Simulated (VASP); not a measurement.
# BaTiO3 (P4/mmm) in VASP: single point with PBE

Aim: the single point of BaTiO3 with PBE.

Everything below comes from runs of VASP 6.6.1. Logs are shortened: lines on timing, memory, paths and dates and some standing lists are left out, and cuts for length are marked.

## (1) The cell of the first run

Symmetry: P4/mmm, No. 123, tetragonal system. The conventional cell has a = 4.002 Å, b = 4.002 Å, c = 4.020 Å, α = 90.00°, β = 90.00°, γ = 90.00°. Ba (site symmetry 4/mmm) has 12 O at 2.83 to 2.84 Å and 8 Ti at 3.47 Å within 3.7 Å. Within 2.7 Å of Ti (site symmetry 4/mmm) lie 6 O at 2.00 to 2.01 Å. O (site symmetry 4/mmm) has 2 Ti at 2.01 Å within 2.7 Å. Within 2.7 Å of O (site symmetry mmm) lie 2 Ti at 2.00 Å.

## (2) Single point, PBE

POSCAR reads:

```
BaTiO3
1.0
    4.0022622500      4.0022622500      0.0000000000
    0.0000000000      4.0022622500      4.0204734600
    4.0022622500      0.0000000000      4.0204734600
Ba Ti O
2 2 6
Direct
    0.0000000000      0.0000000000      0.0000000000
    0.5000000000      0.5000000000      0.5000000000
    0.2500000000      0.2500000000      0.2500000000
    0.7500000000      0.7500000000      0.7500000000
    0.0000000000      0.5000000000      0.5000000000
    0.5000000000      0.0000000000      0.0000000000
    0.0000000000      0.0000000000      0.5000000000
    0.5000000000      0.5000000000      0.0000000000
    0.0000000000      0.5000000000      0.0000000000
    0.5000000000      0.0000000000      0.5000000000
```

INCAR.step1 reads:

```
SYSTEM = BaTiO3
PREC = Accurate ; ENCUT = 520
EDIFF = 1E-6 ; ISMEAR = 0
SIGMA = 0.0599 ; LREAL = .False.
LASPH = .True. ; NELM = 60
ALGO = Normal ; ISIF = 2
LWAVE = .False. ; LCHARG = .True.
LMAXMIX = 4 ; GGA = PE
NBANDS = 51
```

KPOINTS.step1 reads:

```
Automatic mesh
0
Gamma
  6 6 6
  0 0 0
```

INCAR.step2 reads:

```
SYSTEM = BaTiO3
PREC = Accurate ; ENCUT = 520
EDIFF = 1E-6 ; ISMEAR = -5
SIGMA = 0.0599 ; LREAL = .False.
LASPH = .True. ; NELM = 60
ALGO = Normal ; ISIF = 2
LWAVE = .False. ; LCHARG = .False.
LMAXMIX = 4 ; GGA = PE
LORBIT = 11 ; NBANDS = 51
NEDOS = 2001 ; ICHARG = 11
```

KPOINTS.step2 reads:

```
Automatic mesh
0
Gamma
  9 9 9
  0 0 0
```

Potentials or basis: VASP PAW PBE potentials, release 64 (Ba_sv, Ti_sv, O).

Launch:

```
$ cat potpaw_PBE.64/Ba_sv/POTCAR potpaw_PBE.64/Ti_sv/POTCAR potpaw_PBE.64/O/POTCAR > POTCAR
$ cp INCAR.step1 INCAR
$ cp KPOINTS.step1 KPOINTS
$ mpirun -np 1 vasp_std > vasp.out
$ cp INCAR.step2 INCAR
$ cp KPOINTS.step2 KPOINTS
$ mpirun -np 1 vasp_std > vasp.out
```

OUTCAR:

```text
SYSTEM = BaTiO3
   PREC = Accurate
   ENCUT = 520
   EDIFF = 1E-6
   ISMEAR = -5
   LREAL = .False.
   LASPH = .True.
   NELM = 60
   ISIF = 2
   GGA = PE
   LORBIT = 11
   ICHARG = 11

 ion  position               nearest neighbor table
   1  0.000  0.000  0.000-   6 2.83   5 2.83   5 2.83   6 2.83   7 2.84  10 2.84   9 2.84   8 2.84
                             9 2.84   7 2.84   8 2.84  10 2.84   4 3.47   4 3.47   3 3.47   4 3.47
   2  0.500  0.500  0.500-   5 2.83   6 2.83   6 2.83   5 2.83   8 2.84   9 2.84  10 2.84   7 2.84
                            10 2.84   8 2.84   7 2.84   9 2.84   3 3.47   3 3.47   4 3.47   3 3.47
   3  0.250  0.250  0.250-   7 2.00   8 2.00   9 2.00  10 2.00   5 2.01   6 2.01   1 3.47   1 3.47
                             1 3.47   2 3.47   2 3.47   2 3.47   2 3.47   1 3.47
   4  0.750  0.750  0.750-   7 2.00   8 2.00   9 2.00  10 2.00   5 2.01   6 2.01   2 3.47   2 3.47
                             2 3.47   1 3.47   1 3.47   1 3.47   2 3.47   1 3.47
   5  0.000  0.500  0.500-   3 2.01   4 2.01   2 2.83   1 2.83   1 2.83   2 2.83
   6  0.500  0.000  0.000-   3 2.01   4 2.01   1 2.83   2 2.83   2 2.83   1 2.83
   7  0.000  0.000  0.500-   3 2.00   4 2.00   1 2.84   1 2.84   2 2.84   2 2.84
   8  0.500  0.500  0.000-   3 2.00   4 2.00   2 2.84   2 2.84   1 2.84   1 2.84
   9  0.000  0.500  0.000-   3 2.00   4 2.00   1 2.84   2 2.84   1 2.84   2 2.84
  10  0.500  0.000  0.500-   3 2.00   4 2.00   2 2.84   1 2.84   2 2.84   1 2.84

  LATTYP: Found a body centered tetragonal cell.
 ALAT       =     5.6600535541
 C/A-ratio  =     1.4206485580

  Lattice vectors:

 A1 = (   0.0000000000,   4.0022622500,   4.0204734600)
 A2 = (   0.0000000000,  -4.0022622500,   4.0204734600)
 A3 = (   4.0022622500,   0.0000000000,  -4.0204734600)

Analysis of symmetry for initial positions (statically):
=====================================================================
 Subroutine PRICEL returns following result:

  LATTYP: Found a simple tetragonal cell.
 ALAT       =     4.0022622500
 C/A-ratio  =     1.0045502291

  Lattice vectors:

 A1 = (   0.0000000000,   4.0022622500,   0.0000000000)
 A2 = (  -4.0022622500,   0.0000000000,   0.0000000000)
 A3 = (   0.0000000000,   0.0000000000,   4.0204734600)

   2 primitive cells build up your supercell.

 Routine SETGRP: Setting up the symmetry group for a
 body centered tetragonal supercell.

 Subroutine GETGRP returns: Found 16 space group operations
 (whereof 16 operations were pure point group operations)
 out of a pool of 16 trial point group operations.
[... 156 lines left out ...]
  Fermi-wavevector in a.u.,A,eV,Ry     =   1.396793  2.639556 26.545386  1.951031
  Thomas-Fermi vector in A             =   2.520112
   LORBIT       =     11    0 simple, 1 ext, 2 COOP (PROOUT), +10 PAW based schemes
   GGA     = PE    functional components
   LHFCALC =     F    Hartree Fock is set to
   AEXX    =    0.0000 exact exchange contribution
   IVDW    =     0    specifies the selected vdW correction
   LEPSILON=     F    determine dielectric tensor
   LRPA    =     F    only Hartree local field effects (RPA)
 non-spin polarized calculation
 Fermi weights with tetrahedron method with Bloechl corrections
  energy-cutoff  :      520.00
  volume of cell :      128.80
 maximum number of plane-waves:      3503
 NGX is ok and might be reduce to    42

 number of electron      80.0000018 magnetization

 Free energy of the ion-electron system (eV)
  ---------------------------------------------------
  ext. energy  EPLUGINS =         0.00000000
  ---------------------------------------------------
  free energy    TOTEN  =       -79.94562604 eV

  energy without entropy =      -79.94562604  energy(sigma->0) =      -79.94562604

 E-fermi :   3.8223     XC(G=0): -11.2372

 val. band max:        3.8069115795   @ k =   0.0000   0.0000   0.0000
 cond. band min:       5.5339489379   @ k =   0.0000   0.0000   0.0000
 fundamental gap:      1.7270373584
 Fermi energy:         3.8223497382

 k-point     1 :       0.0000    0.0000    0.0000
  band No.  band energies     occupation
      1     -52.8557      2.00000
      2     -52.8527      2.00000
      3     -29.1113      2.00000
      4     -29.1113      2.00000
      5     -29.1068      2.00000
      6     -29.0648      2.00000
[... 1285 lines left out ...]
     50      10.9063      0.00000
     51      11.4038      0.00000

 [... further k-points ...]

------------------------ aborting loop because EDIFF is reached ----------------------------------------

  FORCE on cell =-STRESS in cart. coord.  units (eV):
  Direction    XX          YY          ZZ          XY          YZ          ZX
  --------------------------------------------------------------------------------------
  -------------------------------------------------------------------------------------
  Total        2.7406044      2.7406044      2.0410985      0.0000000      0.0000000      0.0000000
  in kB       34.0909151     34.0909151     25.3896240      0.0000000      0.0000000      0.0000000
  external PRESSURE =      31.1904847 kB  Pullay stress =       0.0000000 kB

 VOLUME and BASIS-vectors are now :
 -----------------------------------------------------------------------------
  energy-cutoff  :      520.00
  volume of cell :      128.80
      direct lattice vectors                 reciprocal lattice vectors
     4.002262250  4.002262250  0.000000000     0.124929345  0.124929345 -0.124363462
     0.000000000  4.002262250  4.020473460    -0.124929345  0.124929345  0.124363462
     4.002262250  0.000000000  4.020473460     0.124929345 -0.124929345  0.124363462

 POSITION                                       TOTAL-FORCE (eV/Angst)
 -----------------------------------------------------------------------------------
      0.00000      0.00000      0.00000         0.000000     -0.000000     -0.000000
      4.00226      4.00226      4.02047         0.000000      0.000000      0.000000
      2.00113      2.00113      2.01024        -0.000000     -0.000000     -0.000000
      6.00339      6.00339      6.03071         0.000000      0.000000      0.000000
      2.00113      2.00113      4.02047        -0.000000      0.000000      0.000000
      2.00113      2.00113      0.00000        -0.000000      0.000000     -0.000000
      2.00113      0.00000      2.01024         0.000000     -0.000000     -0.000000
      2.00113      4.00226      2.01024         0.000000     -0.000000      0.000000
      0.00000      2.00113      2.01024        -0.000000      0.000000     -0.000000
      4.00226      2.00113      2.01024         0.000000     -0.000000     -0.000000
 -----------------------------------------------------------------------------------
    total drift:                               -0.000000      0.000000     -0.000000

  FREE ENERGIE OF THE ION-ELECTRON SYSTEM (eV)
  ---------------------------------------------------
  free  energy   TOTEN  =       -79.9456260355 eV

  energy  without entropy=      -79.9456260355  energy(sigma->0) =      -79.94562604

 total charge

# of ion       s       p       d       tot
------------------------------------------
    1        2.008   5.652   0.328   7.987
    2        2.008   5.652   0.328   7.987
    3        2.208   6.266   1.693  10.168
    4        2.208   6.266   1.693  10.168
    5        1.563   3.464   0.000   5.028
    6        1.563   3.464   0.000   5.028
    7        1.564   3.466   0.000   5.030
    8        1.564   3.466   0.000   5.030
    9        1.564   3.466   0.000   5.030
   10        1.564   3.466   0.000   5.030
--------------------------------------------------
tot         17.815  44.631   4.042  66.487
```

OSZICAR.step1:

```text
N       E                     dE             d eps       ncg     rms          rms(c)
DAV:   1     0.994489963942E+03    0.99449E+03   -0.39886E+04  3060   0.170E+03
DAV:   2     0.559963022150E+02   -0.93849E+03   -0.88093E+03  3342   0.485E+02
DAV:   3    -0.923401063870E+02   -0.14834E+03   -0.14522E+03  4019   0.184E+02
DAV:   4    -0.101552460263E+03   -0.92124E+01   -0.91916E+01  4608   0.437E+01
DAV:   5    -0.101997493379E+03   -0.44503E+00   -0.44477E+00  4277   0.784E+00    0.330E+01
DAV:   6    -0.797847506132E+02    0.22213E+02   -0.11707E+02  4438   0.725E+01    0.137E+01
DAV:   7    -0.802673066583E+02   -0.48256E+00   -0.21953E+01  4265   0.257E+01    0.916E+00
DAV:   8    -0.799145692416E+02    0.35274E+00   -0.15796E+00  4328   0.860E+00    0.451E+00
DAV:   9    -0.799553294833E+02   -0.40760E-01   -0.53010E-01  4425   0.384E+00    0.150E+00
DAV:  10    -0.799483078907E+02    0.70216E-02   -0.11766E-01  4038   0.244E+00    0.505E-01
DAV:  11    -0.799457583515E+02    0.25495E-02   -0.77315E-03  4458   0.766E-01    0.110E-01
DAV:  12    -0.799456881509E+02    0.70201E-04   -0.18366E-03  4129   0.366E-01    0.720E-02
DAV:  13    -0.799456377154E+02    0.50435E-04   -0.18941E-04  4548   0.897E-02    0.138E-02
DAV:  14    -0.799456512720E+02   -0.13557E-04   -0.34549E-05  3749   0.500E-02    0.267E-02
DAV:  15    -0.799456444370E+02    0.68350E-05   -0.10494E-05  3281   0.337E-02    0.299E-03
DAV:  16    -0.799456446313E+02   -0.19426E-06   -0.94176E-07  2215   0.778E-03
   1 F= -.79945645E+02 E0= -.79945645E+02  d E =-.827203E-11
```

Wall time 4.6 min (1 thread of Intel Xeon 6975P-C (Granite Rapids), shared host); peak memory 0.52 GiB.

Results:

```yaml
Valence_electrons_inside_the_program's_atomic_spheres: Ba 7.99; Ti 10.17; O 5.03
```

Levels at points of the mesh, in eV from the valence-band top:
| k point | band 36 | band 37 | band 38 | band 39 | band 40 | band 41 | band 42 | band 43 | band 44 | band 45 |
| --- | --- | --- | --- | --- | --- | --- | --- | --- | --- | --- |
| (0.00, 0.00, 0.00) | -0.15 | -0.15 | -0.01 | -0.01 | 0.00 | 1.73 | 1.73 | 1.74 | 3.85 | 3.88 |

Caveat: spin-orbit coupling is left out, which moves the levels of the heavy elements.
